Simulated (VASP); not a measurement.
# Al3N in VASP: relaxation of the atoms with r2SCAN

Aim: the relaxation of the atoms of Al3N with r2SCAN.

All numbers are computed with VASP 6.6.1; they aren't measurements. Logs are shortened: lines on timing, memory, paths and dates and some standing lists are left out, and cuts for length are marked.

### 1 The cell of the first run

The cell holds a slab with vacuum, 4 atoms: a = 2.823 Å, b = 2.823 Å, c = 19.601 Å, α = 90.00°, β = 90.00°, γ = 90.00°.

### 2 Relaxation of the atoms, r2SCAN

Input file POSCAR:

```
Al3N
1.0
    2.8227735241      0.0000000000      0.0000000000
    0.0000000000      2.8227735241      0.0000000000
    0.0000000000      0.0000000000     19.6006973085
Al N
3 1
Selective dynamics
Direct
    0.5000000000      0.5000000000      0.2040743723  F F F
    0.0000000000      0.0000000000      0.3086652017  F F F
    0.5000000000      0.5000000000      0.4132861796  F F F
    0.5000000000      1.0000000000      0.4696116265  F F T
```

Input file INCAR.step1:

```
PREC = Accurate
ENCUT = 520
ISMEAR = 0
SIGMA = 0.1
LREAL = False
LASPH = True
NELM = 100
LDIPOL = True
IDIPOL = 3
DIPOL = 0.5 0.5 0.349
GGA = PE
ALGO = Normal
EDIFF = 1E-4
LWAVE = True
LCHARG = False
```

Input file INCAR.step2:

```
PREC = Accurate
ENCUT = 520
EDIFF = 1E-6
ISMEAR = 0
SIGMA = 0.1
LREAL = False
LASPH = True
NELM = 100
ALGO = Normal
ISIF = 2
LWAVE = False
LCHARG = False
LDIPOL = True
IDIPOL = 3
DIPOL = 0.5 0.5 0.349
METAGGA = R2SCAN
LMIXTAU = True
IBRION = 2
NSW = 36
EDIFFG = -0.025
ISTART = 1
```

Input file KPOINTS:

```
regular mesh
0
Gamma
  9 9 1
```

Potentials or basis: VASP PAW PBE potentials, release 64 (Al, N).

Command:

```console
cat potpaw_PBE.64/Al/POTCAR potpaw_PBE.64/N/POTCAR > POTCAR
cp INCAR.step1 INCAR
mpirun -np 1 vasp_std > vasp.out
cp INCAR.step2 INCAR
mpirun -np 1 vasp_std > vasp.out
```

OUTCAR:

```text
PREC = Accurate
   ENCUT = 520
   EDIFF = 1E-6
   ISMEAR = 0
   LREAL = False
   LASPH = True
   NELM = 100
   ISIF = 2
   METAGGA = R2SCAN
   IBRION = 2
   NSW = 36
   EDIFFG = -0.025
   ISTART = 1

 ion  position               nearest neighbor table
   1  0.500  0.500  0.204-   2 2.86   2 2.86   2 2.86   2 2.86
   2  0.000  0.000  0.309-   1 2.86   1 2.86   1 2.86   1 2.86   3 2.86   3 2.86   3 2.86   3 2.86

   3  0.500  0.500  0.413-   4 1.79   4 1.79   2 2.86   2 2.86   2 2.86   2 2.86
   4  0.500  0.000  0.470-   3 1.79   3 1.79

  LATTYP: Found a simple tetragonal cell.
 ALAT       =     2.8227735241
 C/A-ratio  =     6.9437725489

  Lattice vectors:

 A1 = (   2.8227735241,   0.0000000000,   0.0000000000)
 A2 = (   0.0000000000,   2.8227735241,   0.0000000000)
 A3 = (   0.0000000000,   0.0000000000,  19.6006973085)

Analysis of symmetry for initial positions (statically):
=====================================================================
 Subroutine PRICEL returns:
 Original cell was already a primitive cell.

 Routine SETGRP: Setting up the symmetry group for a
 simple tetragonal supercell.

 Subroutine GETGRP returns: Found  4 space group operations
 (whereof  4 operations were pure point group operations)
 out of a pool of 16 trial point group operations.

The static configuration has the point symmetry C_2v.

Analysis of symmetry for dynamics (positions and initial velocities):
=====================================================================
 Subroutine PRICEL returns:
 Original cell was already a primitive cell.

 Routine SETGRP: Setting up the symmetry group for a
 simple tetragonal supercell.

 Subroutine GETGRP returns: Found  4 space group operations
 (whereof  4 operations were pure point group operations)
 out of a pool of 16 trial point group operations.

The dynamic configuration has the point symmetry C_2v.

Analysis of constrained symmetry for selective dynamics:
=====================================================================
 Subroutine PRICEL returns:
 Original cell was already a primitive cell.

 Routine SETGRP: Setting up the symmetry group for a
 simple tetragonal supercell.

 Subroutine GETGRP returns: Found  4 space group operations
 (whereof  4 operations were pure point group operations)
 out of a pool of 16 trial point group operations.

The constrained configuration has the point symmetry C_2v.

 Subroutine INISYM returns: Found  4 space group operations
 (whereof  4 operations are pure point group operations),
 and found     1 'primitive' translations

----------------------------------------------------------------------------------------

                                     Primitive cell

  volume of cell :     156.1793

  direct lattice vectors                    reciprocal lattice vectors
     2.822773524  0.000000000  0.000000000     0.354261506  0.000000000  0.000000000
     0.000000000  2.822773524  0.000000000     0.000000000  0.354261506  0.000000000
     0.000000000  0.000000000 19.600697308     0.000000000  0.000000000  0.051018593

  length of vectors
     2.822773524  2.822773524 19.600697308     0.354261506  0.354261506  0.051018593

  position of ions in fractional coordinates (direct lattice)
     0.500000000  0.500000000  0.204074372
     0.000000000  0.000000000  0.308665202
     0.500000000  0.500000000  0.413286180
     0.500000000  0.000000000  0.469611626

  ion indices of the primitive-cell ions
   primitive index   ion index
                 1           1
                 2           2
                 3           3
                 4           4

----------------------------------------------------------------------------------------

 KPOINTS: regular mesh

Automatic generation of k-mesh.
 Grid dimensions read from file:
 generate k-points for:    9    9    1

 Generating k-lattice:

  Cartesian coordinates                     Fractional coordinates (reciprocal lattice)
     0.039362390  0.000000000  0.000000000     0.111111111  0.000000000  0.000000000
     0.000000000  0.039362390  0.000000000     0.000000000  0.111111111  0.000000000
     0.000000000  0.000000000  0.051018593     0.000000000  0.000000000  1.000000000

  Length of vectors
     0.039362390  0.039362390  0.051018593

  Shift w.r.t. Gamma in fractional coordinates (k-lattice)
     0.000000000  0.000000000  0.000000000

 Subroutine IBZKPT returns following result:
 ===========================================

 Found     25 irreducible k-points:

 Following reciprocal coordinates:
            Coordinates               Weight
  0.000000  0.000000  0.000000      1.000000
  0.111111  0.000000  0.000000      2.000000
  0.000000  0.111111  0.000000      2.000000
  0.222222  0.000000  0.000000      2.000000
  0.000000  0.222222  0.000000      2.000000
  0.333333  0.000000  0.000000      2.000000
[... 16 lines left out ...]
  0.444444  0.333333  0.000000      4.000000
 -0.333333  0.444444  0.000000      4.000000
   k-points           NKPTS =     25   k-points in BZ     NKDIM =     25   number of bands    NBANDS=     11
   number of dos      NEDOS =    301   number of ions     NIONS =      4
   total plane-waves  NPLWV =  86400
   dimension x,y,z NGX =    24 NGY =   24 NGZ =  150
   dimension x,y,z NGXF=    48 NGYF=   48 NGZF=  300
   ions per type =               3   1
   NGX,Y,Z   is equivalent  to a cutoff of  14.13, 14.13, 12.72 a.u.
   NGXF,Y,Z  is equivalent  to a cutoff of  28.27, 28.27, 25.44 a.u.
 SYSTEM =  unknown system
   PREC   = accura    normal or accurate (medium, high low for compatibility)
   ISTART =      1    job   : 0-new  1-cont  2-samecut
   ICHARG =      0    charge: 1-file 2-atom 10-const
   ISPIN  =      1    spin polarized calculation?
   LNONCOLLINEAR =      F non collinear calculations
   LSORBIT =      F    spin-orbit coupling
   LASPH  =      T    aspherical Exc in radial PAW
   ENCUT  =  520.0 eV  38.22 Ry    6.18 a.u.   5.25  5.25 36.44*2*pi/ulx,y,z
   NELM   =    100;   NELMIN=  2; NELMDL=  0     # of ELM steps
   EDIFF  = 0.1E-05   stopping-criterion for ELM
   LREAL  =      F    real-space projection
   EDIFFG = -.3E-01   stopping-criterion for IOM
   NSW    =     36    number of steps for IOM
   IBRION =      2    ionic relax: 0-MD 1-quasi-New 2-CG
   NFREE  =      1    steps in history (QN), initial steepest desc. (CG)
   ISIF   =      2    stress and relaxation
   ISYM   =      2    0-nonsym 1-usesym 2-fastsym
   POTIM  = 0.5000    time-step for ionic-motion
   TEBEG  =    0.0;   TEEND  =   0.0 temperature during run
   PSTRESS=    0.0 pullay stress
   NELECT =      14.0000    total number of electrons
   NUPDOWN=      -1.0000    fix difference up-down
   EMIN   =  10.00;   EMAX   =-10.00  energy-range for DOS
   EFERMI =   0.00;   METHOD = LEGACY
   ISMEAR =     0;   SIGMA  =   0.10  broadening in eV -4-tet -1-fermi 0-gaus
   EFERMI_NEDOS =   21; number of points for ismear=-14 and -15
   IALGO  =     38    algorithm
   IMIX   =      4    mixing-type and parameters
     AMIX     =   0.40;   BMIX     =  1.00
     AMIX_MAG =   1.60;   BMIX_MAG =  1.00
  volume/ion in A,a.u.               =      39.04       263.49
  Fermi-wavevector in a.u.,A,eV,Ry     =   0.732672  1.384549  7.303721  0.536808
  Thomas-Fermi vector in A             =   1.825193
   LORBIT       =      0    0 simple, 1 ext, 2 COOP (PROOUT), +10 PAW based schemes
   METAGGA = R2SCAN    functional components
   LHFCALC =     F    Hartree Fock is set to
   AEXX    =    0.0000 exact exchange contribution
   IVDW    =     0    specifies the selected vdW correction
   LEPSILON=     F    determine dielectric tensor
   LRPA    =     F    only Hartree local field effects (RPA)
 conjugate gradient relaxation of ions
 non-spin polarized calculation
 Gauss-broadening in eV      SIGMA  =   0.10
  energy-cutoff  :      520.00
  volume of cell :      156.18
 maximum number of plane-waves:      4249
 NGX is ok and might be reduce to    24

--------------------------------------- Ionic step        1  -------------------------------------------

 number of electron      14.0000000 magnetization

 Free energy of the ion-electron system (eV)
  ---------------------------------------------------
  ext. energy  EPLUGINS =         0.00000000
  ---------------------------------------------------
  free energy    TOTEN  =       -26.88740417 eV

  energy without entropy =      -26.87237267  energy(sigma->0) =      -26.87988842

------------------------ aborting loop because EDIFF is reached ----------------------------------------

  FORCE on cell =-STRESS in cart. coord.  units (eV):
  Direction    XX          YY          ZZ          XY          YZ          ZX
  --------------------------------------------------------------------------------------
  -------------------------------------------------------------------------------------
  Total       -1.6890697      3.6396577     -0.4017821      0.0000000      0.0000000      0.0000000
  in kB      -17.3274461     37.3376976     -4.1217117      0.0000000      0.0000000      0.0000000
  external PRESSURE =       5.2961799 kB  Pullay stress =       0.0000000 kB
[... 63 lines left out ...]
--------------------------------------- Ionic step        3  -------------------------------------------

 number of electron      14.0000001 magnetization

 dipolmoment           0.000000      0.000000      0.166868 electrons x Angstroem

 Free energy of the ion-electron system (eV)
  ---------------------------------------------------
  ext. energy  EPLUGINS =         0.00000000
  ---------------------------------------------------
  free energy    TOTEN  =       -26.94562207 eV

  energy without entropy =      -26.93009249  energy(sigma->0) =      -26.93785728

 E-fermi :  -1.6031     XC(G=0):  -4.6929

 val. band max:       -1.6212667436   @ k =  -0.1111   0.3333   0.0000
 cond. band min:      -1.5891323982   @ k =   0.2222   0.2222   0.0000
 fundamental gap:      0.0321343455
 Fermi energy:        -1.6030623254

 k-point     1 :       0.0000    0.0000    0.0000
  band No.  band energies     occupation
      1     -16.9302      2.00000
      2     -12.3575      2.00000
      3      -9.3360      2.00000
      4      -5.5007      2.00000
      5      -2.7527      2.00000
      6      -2.6439      2.00000
      7      -0.9567      0.00000
      8       0.6870      0.00000
      9       2.8969      0.00000
     10       4.2032      0.00000
     11       5.2676      0.00000
[... 309 lines left out ...]
 k-point    24 :      -0.3333    0.4444    0.0000
  band No.  band energies     occupation
      1     -15.0936      2.00000
      2      -6.7480      2.00000
      3      -5.8739      2.00000
      4      -4.5455      2.00000
      5      -4.0214      2.00000
      6      -3.1109      2.00000
      7      -2.3316      2.00000
      8      -0.8951      0.00000
      9      -0.0318      0.00000
     10       0.7223      0.00000
     11       1.8919      0.00000

 [... further k-points ...]

------------------------ aborting loop because EDIFF is reached ----------------------------------------

 vacuum level on the upper side and lower side of the slab       (xc-potential included)         1.760        -1.944

  FORCE on cell =-STRESS in cart. coord.  units (eV):
  Direction    XX          YY          ZZ          XY          YZ          ZX
  --------------------------------------------------------------------------------------
  -------------------------------------------------------------------------------------
  Total       -0.8328363      5.9112849      0.8621071      0.0000000      0.0000000      0.0000000
  in kB       -8.5437127     60.6413523      8.8439890      0.0000000      0.0000000      0.0000000
  external PRESSURE =      20.3138762 kB  Pullay stress =       0.0000000 kB
[... 19 lines left out ...]
  FREE ENERGIE OF THE ION-ELECTRON SYSTEM (eV)
  ---------------------------------------------------
  free  energy   TOTEN  =       -26.9456220685 eV

  energy  without entropy=      -26.9300924884  energy(sigma->0) =      -26.93785728

 reached required accuracy - stopping structural energy minimisation

 vacuum level on the upper side and lower side of the slab         6.604         2.806
```

It took 9.8 min on 1 thread of Intel Xeon (Emerald Rapids), shared host; peak memory 0.33 GiB.

Results:

| Quantity | Value |
| --- | --- |
| Free energy | -26.9456 eV |
| Energy gained by relaxing | 14.6 meV/atom |
| Ionic steps | 3 |
| Band gap on the k mesh | zero (bands 7 and 8 overlap by 1.43 eV) |

The path:
```csv
step,energy change (eV),largest force on free atoms (eV/Å),pressure (GPa)
1,0.0000,1.1953,0.53
2,-0.0488,0.4879,1.41
3,-0.0582,0.0065,2.03
```

Final structure:
```
Al N
1.0
     2.82277    0.00000    0.00000
     0.00000    2.82277    0.00000
     0.00000    0.00000   19.60070
Al N
3 1
Direct
  0.50000 0.50000 0.20407
  0.00000 0.00000 0.30867
  0.50000 0.50000 0.41329
  0.50000 0.00000 0.46477
```

Caveat: the PAW data sets were made with another functional, which shifts forces and pressure a little.

The gap in the log of VASP goes by the Fermi energy; the results here count the filled bands.